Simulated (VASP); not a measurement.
# BeTe (I-4m2) in VASP: further runs

The runs below take BeTe through single point, relaxation of the atoms, with r2SCAN.

All numbers are computed with VASP 6.6.1; they aren't measurements. Logs are shortened: lines on timing, memory, paths and dates and some standing lists are left out, and cuts for length are marked.

## 1. The cell of the first run

The structure is tetragonal, space group I-4m2 (No. 119). Conventional cell: a = 4.011 Å, b = 4.011 Å, c = 5.601 Å, α = 90.00°, β = 90.00°, γ = 90.00°. Be (site symmetry -4m2) has 4 Te at 2.45 Å within 3.2 Å. Within 3.2 Å of Te (site symmetry -4m2) lie 4 Be at 2.45 Å.

## 2. Single point, r2SCAN

File POSCAR:

```
BeTe
1.0
    0.0000000000      2.8364345078      2.8003884957
    2.8364345078      0.0000000000      2.8003884957
    2.8364345078      2.8364345078      0.0000000000
Be Te
1 1
Direct
    0.0000000000      0.0000000000      0.0000000000
    0.2500000000      0.2500000000      0.2500000000
```

File INCAR.step1:

```
SYSTEM = BeTe
ALGO     = Normal         ! electronic algorithm
EDIFF    = 1E-5           ! SCF threshold, eV
ENCUT    = 660            ! plane-wave cutoff, eV
GGA      = PE             ! functional
GGA_COMPAT= .False.      
ISMEAR   = 0              ! smearing method
LASPH    = .True.         ! aspherical terms in the spheres
LCHARG   = .False.        ! write CHGCAR
LREAL    = .False.        ! projectors in reciprocal space
LWAVE    = .True.         ! write WAVECAR
NBANDS   = 11             ! bands
NELM     = 120            ! most SCF steps
PREC     = Accurate       ! precision mode
SIGMA    = 0.01           ! smearing width, eV
```

File INCAR.step2:

```
SYSTEM = BeTe
ALGO     = Normal         ! electronic algorithm
EDIFF    = 1E-6           ! SCF threshold, eV
ENCUT    = 660            ! plane-wave cutoff, eV
GGA_COMPAT= .False.      
ISIF     = 2              ! what is computed and relaxed
ISMEAR   = 0              ! smearing method
ISTART   = 1            
LASPH    = .True.         ! aspherical terms in the spheres
LCHARG   = .False.        ! write CHGCAR
LMIXTAU  = .True.       
LREAL    = .False.        ! projectors in reciprocal space
LWAVE    = .False.        ! write WAVECAR
METAGGA  = R2SCAN         ! meta-GGA
NBANDS   = 11             ! bands
NELM     = 120            ! most SCF steps
PREC     = Accurate       ! precision mode
SIGMA    = 0.01           ! smearing width, eV
```

File KPOINTS:

```
k-points
0
Gamma
  8 8 8
  0 0 0
```

Potentials or basis: VASP PAW PBE potentials, release 64 (Be, Te).

The run is started by

```console
> cat potpaw_PBE.64/Be/POTCAR potpaw_PBE.64/Te/POTCAR > POTCAR
> cp INCAR.step1 INCAR
> mpirun -np 1 vasp_std > vasp.out
> cp INCAR.step2 INCAR
> mpirun -np 1 vasp_std > vasp.out
```

OUTCAR:

```text
SYSTEM = BeTe
   EDIFF = 1E-6
   ENCUT = 660
   ISIF = 2
   ISMEAR = 0
   ISTART = 1
   LASPH = .True.
   LREAL = .False.
   METAGGA = R2SCAN
   NELM = 120
   PREC = Accurate

 ion  position               nearest neighbor table
   1  0.000  0.000  0.000-   2 2.45   2 2.45   2 2.45   2 2.45
   2  0.250  0.250  0.250-   1 2.45   1 2.45   1 2.45   1 2.45

  LATTYP: Found a body centered tetragonal cell.
 ALAT       =     4.0113241497
 C/A-ratio  =     1.3962414361

  Lattice vectors:

 A1 = (   0.0000000000,  -2.8364345078,  -2.8003884957)
 A2 = (   0.0000000000,   2.8364345078,  -2.8003884957)
 A3 = (   2.8364345078,   0.0000000000,   2.8003884957)

Analysis of symmetry for initial positions (statically):
=====================================================================
 Subroutine PRICEL returns:
 Original cell was already a primitive cell.

 Routine SETGRP: Setting up the symmetry group for a
 body centered tetragonal supercell.

 Subroutine GETGRP returns: Found  8 space group operations
 (whereof  8 operations were pure point group operations)
 out of a pool of 16 trial point group operations.

The static configuration has the point symmetry D_2d.

Analysis of symmetry for dynamics (positions and initial velocities):
=====================================================================
 Subroutine PRICEL returns:
 Original cell was already a primitive cell.

 Routine SETGRP: Setting up the symmetry group for a
 body centered tetragonal supercell.

 Subroutine GETGRP returns: Found  8 space group operations
 (whereof  8 operations were pure point group operations)
 out of a pool of 16 trial point group operations.

The dynamic configuration has the point symmetry D_2d.

 Subroutine INISYM returns: Found  8 space group operations
 (whereof  8 operations are pure point group operations),
 and found     1 'primitive' translations

----------------------------------------------------------------------------------------

                                     Primitive cell

  volume of cell :      45.0603

  direct lattice vectors                    reciprocal lattice vectors
     0.000000000  2.836434508  2.800388496    -0.176277647  0.176277647  0.178546655
     2.836434508  0.000000000  2.800388496     0.176277647 -0.176277647  0.178546655
     2.836434508  2.836434508  0.000000000     0.176277647  0.176277647 -0.178546655

  length of vectors
     3.985917265  3.985917265  4.011324150     0.306637450  0.306637450  0.306637450

  position of ions in fractional coordinates (direct lattice)
     0.000000000  0.000000000  0.000000000
     0.250000000  0.250000000  0.250000000

  ion indices of the primitive-cell ions
   primitive index   ion index
                 1           1
                 2           2

----------------------------------------------------------------------------------------

 KPOINTS: k-points

Automatic generation of k-mesh.
 Grid dimensions read from file:
 generate k-points for:    8    8    8

 Generating k-lattice:

  Cartesian coordinates                     Fractional coordinates (reciprocal lattice)
    -0.022034706  0.022034706  0.022318332     0.125000000  0.000000000  0.000000000
     0.022034706 -0.022034706  0.022318332     0.000000000  0.125000000  0.000000000
     0.022034706  0.022034706 -0.022318332    -0.000000000 -0.000000000  0.125000000

  Length of vectors
     0.038329681  0.038329681  0.038329681

  Shift w.r.t. Gamma in fractional coordinates (k-lattice)
     0.000000000  0.000000000  0.000000000

 Subroutine IBZKPT returns following result:
 ===========================================

 Found     59 irreducible k-points:

 Following reciprocal coordinates:
            Coordinates               Weight
  0.000000  0.000000  0.000000      1.000000
  0.125000  0.000000  0.000000      8.000000
  0.250000  0.000000  0.000000      8.000000
  0.375000  0.000000  0.000000      8.000000
  0.500000  0.000000  0.000000      4.000000
  0.125000  0.125000  0.000000      2.000000
[... 16 lines left out ...]
  0.250000  0.000000  0.125000     16.000000
  0.375000  0.000000  0.125000     16.000000
 [... further k-points ...]
   k-points           NKPTS =     59   k-points in BZ     NKDIM =     59   number of bands    NBANDS=     11
   number of dos      NEDOS =    301   number of ions     NIONS =      2
   total plane-waves  NPLWV =  46656
   dimension x,y,z NGX =    36 NGY =   36 NGZ =   36
   dimension x,y,z NGXF=    72 NGYF=   72 NGZF=   72
   ions per type =               1   1
   NGX,Y,Z   is equivalent  to a cutoff of  15.01, 15.01, 14.92 a.u.
   NGXF,Y,Z  is equivalent  to a cutoff of  30.03, 30.03, 29.84 a.u.
 SYSTEM =  BeTe
   PREC   = accura    normal or accurate (medium, high low for compatibility)
   ISTART =      1    job   : 0-new  1-cont  2-samecut
   ICHARG =      0    charge: 1-file 2-atom 10-const
   ISPIN  =      1    spin polarized calculation?
   LNONCOLLINEAR =      F non collinear calculations
   LSORBIT =      F    spin-orbit coupling
   LASPH  =      T    aspherical Exc in radial PAW
   ENCUT  =  660.0 eV  48.51 Ry    6.96 a.u.   8.35  8.35  8.40*2*pi/ulx,y,z
   NELM   =    120;   NELMIN=  2; NELMDL=  0     # of ELM steps
   EDIFF  = 0.1E-05   stopping-criterion for ELM
   LREAL  =      F    real-space projection
   EDIFFG = 0.1E-04   stopping-criterion for IOM
   NSW    =      0    number of steps for IOM
   IBRION =     -1    ionic relax: 0-MD 1-quasi-New 2-CG
   NFREE  =      0    steps in history (QN), initial steepest desc. (CG)
   ISIF   =      2    stress and relaxation
   ISYM   =      2    0-nonsym 1-usesym 2-fastsym
   POTIM  = 0.5000    time-step for ionic-motion
   TEBEG  =    0.0;   TEEND  =   0.0 temperature during run
   PSTRESS=    0.0 pullay stress
   NELECT =       8.0000    total number of electrons
   NUPDOWN=      -1.0000    fix difference up-down
   EMIN   =  10.00;   EMAX   =-10.00  energy-range for DOS
   EFERMI =   0.00;   METHOD = LEGACY
   ISMEAR =     0;   SIGMA  =   0.01  broadening in eV -4-tet -1-fermi 0-gaus
   EFERMI_NEDOS =   21; number of points for ismear=-14 and -15
   IALGO  =     38    algorithm
   IMIX   =      4    mixing-type and parameters
     AMIX     =   0.40;   BMIX     =  1.00
     AMIX_MAG =   1.60;   BMIX_MAG =  1.00
  volume/ion in A,a.u.               =      22.53       152.04
  Fermi-wavevector in a.u.,A,eV,Ry     =   0.920111  1.738758 11.518750  0.846604
  Thomas-Fermi vector in A             =   2.045380
   LORBIT       =      0    0 simple, 1 ext, 2 COOP (PROOUT), +10 PAW based schemes
   METAGGA = R2SCAN    functional components
   LHFCALC =     F    Hartree Fock is set to
   AEXX    =    0.0000 exact exchange contribution
   IVDW    =     0    specifies the selected vdW correction
   LEPSILON=     F    determine dielectric tensor
   LRPA    =     F    only Hartree local field effects (RPA)
 non-spin polarized calculation
 Gauss-broadening in eV      SIGMA  =   0.01
  energy-cutoff  :      660.00
  volume of cell :       45.06
 maximum number of plane-waves:      1783
 NGX is ok and might be reduce to    36

 number of electron       8.0000000 magnetization

 Free energy of the ion-electron system (eV)
  ---------------------------------------------------
  ext. energy  EPLUGINS =         0.00000000
  ---------------------------------------------------
  free energy    TOTEN  =       -30.68433767 eV

  energy without entropy =      -30.68433767  energy(sigma->0) =      -30.68433767

 E-fermi :   4.9300     XC(G=0):  -9.4416

 val. band max:        4.8831539006   @ k =   0.0000   0.0000   0.0000
 cond. band min:       7.1348849481   @ k =   0.5000   0.5000   0.0000
 fundamental gap:      2.2517310475
 Fermi energy:         4.9300479554

 k-point     1 :       0.0000    0.0000    0.0000
  band No.  band energies     occupation
      1      -7.8891      2.00000
      2       4.8134      2.00000
      3       4.8134      2.00000
      4       4.8832      2.00000
      5       8.8473      0.00000
      6       8.8716      0.00000
      7       8.8716      0.00000
      8       9.2766      0.00000
      9      13.8606      0.00000
     10      15.4386      0.00000
     11      15.6888      0.00000

 k-point     2 :       0.1250    0.0000    0.0000
  band No.  band energies     occupation
      1      -7.7337      2.00000
      2       3.5203      2.00000
      3       4.5711      2.00000
      4       4.6312      2.00000
      5       8.8520      0.00000
      6       9.2117      0.00000
      7       9.2226      0.00000
      8      10.5033      0.00000
      9      14.3204      0.00000
     10      14.5941      0.00000
     11      14.7665      0.00000

 k-point     3 :       0.2500    0.0000    0.0000
  band No.  band energies     occupation
      1      -7.3044      2.00000
      2       1.4520      2.00000
      3       4.1118      2.00000
      4       4.1963      2.00000
      5       8.6162      0.00000
      6       9.7509      0.00000
      7       9.7776      0.00000
      8      12.5070      0.00000
      9      14.3835      0.00000
     10      14.4219      0.00000
     11      14.6531      0.00000
[... 267 lines left out ...]
 k-point    23 :       0.2500    0.0000    0.1250
  band No.  band energies     occupation
      1      -7.3449      2.00000
      2       2.0673      2.00000
      3       3.6944      2.00000
      4       3.8441      2.00000
      5       8.6247      0.00000
      6       9.8580      0.00000
      7      10.6249      0.00000
      8      11.1526      0.00000
      9      13.8402      0.00000
     10      15.4009      0.00000
     11      15.6481      0.00000

 k-point    24 :       0.3750    0.0000    0.1250
  band No.  band energies     occupation
      1      -6.8238      2.00000
      2       0.3517      2.00000
      3       3.3088      2.00000
      4       3.4155      2.00000
      5       8.8099      0.00000
      6       9.9186      0.00000
      7      10.8230      0.00000
      8      11.8826      0.00000
      9      15.2862      0.00000
     10      15.7290      0.00000
     11      16.3584      0.00000

 [... further k-points ...]

------------------------ aborting loop because EDIFF is reached ----------------------------------------

  FORCE on cell =-STRESS in cart. coord.  units (eV):
  Direction    XX          YY          ZZ          XY          YZ          ZX
  --------------------------------------------------------------------------------------
  -------------------------------------------------------------------------------------
  Total        0.0512927      0.0512927      0.2723828      0.0000000      0.0000000      0.0000000
  in kB        1.8237778      1.8237778      9.6849298      0.0000000      0.0000000      0.0000000
  external PRESSURE =       4.4441618 kB  Pullay stress =       0.0000000 kB

 VOLUME and BASIS-vectors are now :
 -----------------------------------------------------------------------------
  energy-cutoff  :      660.00
  volume of cell :       45.06
      direct lattice vectors                 reciprocal lattice vectors
     0.000000000  2.836434508  2.800388496    -0.176277647  0.176277647  0.178546655
     2.836434508  0.000000000  2.800388496     0.176277647 -0.176277647  0.178546655
     2.836434508  2.836434508  0.000000000     0.176277647  0.176277647 -0.178546655

 POSITION                                       TOTAL-FORCE (eV/Angst)
 -----------------------------------------------------------------------------------
      0.00000      0.00000      0.00000         0.000000     -0.000000     -0.000000
      1.41822      1.41822      1.40019        -0.000000      0.000000      0.000000
 -----------------------------------------------------------------------------------
    total drift:                                0.000000      0.000000      0.000000

  FREE ENERGIE OF THE ION-ELECTRON SYSTEM (eV)
  ---------------------------------------------------
  free  energy   TOTEN  =       -30.6843376718 eV

  energy  without entropy=      -30.6843376718  energy(sigma->0) =      -30.68433767
```

Wall time 3.3 min (1 thread of Intel Xeon 8259CL, shared host); peak memory 0.24 GiB.

Results:

| Property | Result |
| --- | --- |
| Free energy | -30.6843 eV |
| Pressure | 0.4 GPa |
| Band gap on the k mesh | 2.25 eV (least direct gap 3.96 eV) |

Stress tensor (GPa, compression positive):
```
0.18 0.00 0.00
0.00 0.18 0.00
0.00 0.00 0.97
```

Caveat: the PAW data sets were made with another functional, which shifts forces and pressure a little; spin-orbit coupling is left out, which moves the levels of the heavy elements.

(Part 1 of 2 ends here.)
